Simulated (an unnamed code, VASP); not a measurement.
## TiAl3 in VASP and in the unnamed code

```
Ti Al
1.0
    -1.90777    1.90777    4.27700
     1.90777   -1.90777    4.27700
     1.90777    1.90777   -4.27700
Ti Al
1 3
Direct
  0.00000 0.00000 0.00000
  0.50000 0.50000 0.00000
  0.75000 0.25000 0.50000
  0.25000 0.75000 0.50000
```

Alike in both runs: functional PBEsol; k mesh 16 × 16 × 16; occupations gaussian, width 0.1 eV; no spin polarisation.

The unnamed code relaxed the structure, and its values are those at the end. VASP's run is a single point on that final structure, the one shown.

|  | VASP | unnamed code |
| --- | --- | --- |
| version | VASP 6.6.1 | unnamed code |
| potentials or method | VASP PAW PBE potentials, release 64 (Ti_sv, Al) | scalar-relativistic, plane waves, PAW |
| plane-wave cutoff (eV) | 520 | 420 |
| valence electrons in the cell | 21 | 21 |

```tsv
	VASP	unnamed code	unnamed code less VASP
gap on the k mesh at the Fermi level (eV)	none	none	-
pressure (GPa)	0.1	0.0	-0.07
```

VASP's potentials were made for PBE, not for PBEsol. A gap of «none» marks a metal or a gap that the smearing closes.

Run times:

|  | VASP | unnamed code |
| --- | --- | --- |
| wall time | not given | 60 s |
| run on | 1 core | 1 thread |
| processor | Intel Xeon Platinum 8259CL (Skylake/Cascade Lake) | Intel Xeon Platinum 8375C (Ice Lake) |
| launch command | `mpirun -np 1 vasp_std > vasp.out` | `dft run input.yaml --threads 1 --pin off --max-ram 2560MiB --backend cpu --events-out ev --progress --plain --runs-dir out` |

Each run was timed once on a shared host, so it is rough. The unnamed code's time covers its whole relaxation, of 4 steps. The unnamed code was a development build.
